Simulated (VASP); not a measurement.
The system is Cr.

```xyz
1
Lattice="-1.4150 1.4150 1.4150 1.4150 -1.4150 1.4150 1.4150 1.4150 -1.4150" Properties=species:S:1:pos:R:3 pbc="T T T"
Cr    0.0000    0.0000    0.0000
```

Base run:

```yaml
Program: VASP 6.6.1
Functional: r2SCAN
Potentials_or_basis: VASP PAW PBE potentials, release 64 (Cr_pv)
Cutoff: 520 eV
k_mesh: 15 × 15 × 15
Occupations: gaussian, width 0.6 eV
Spin: no spin polarisation
```

Its results: band gap on the k mesh zero (band 6 reaches 13.65 eV, above the bottom of band 7 at 10.23 eV); pressure 1.2 GPa.

Question: The run is repeated on the same cell with these changes: occupations from gaussian, width 0.6 eV to gaussian, width 0.2 eV. What comes out?

Answer: Band gap on the k mesh zero (band 6 reaches 13.62 eV, above the bottom of band 7 at 10.21 eV); pressure 0.6 GPa.

Caveats: the PAW data sets were made with another functional, which shifts forces and pressure a little; the run has no spin polarisation.

Of two timed runs behind this (r2SCAN single point), the shorter took 41 s of wall time and the longer 43 s, on one MPI rank of Intel Xeon 6975P-C. Launch command: `mpirun -np 1 vasp_std > vasp.out`. The hosts were shared with other jobs, which can slow a run.
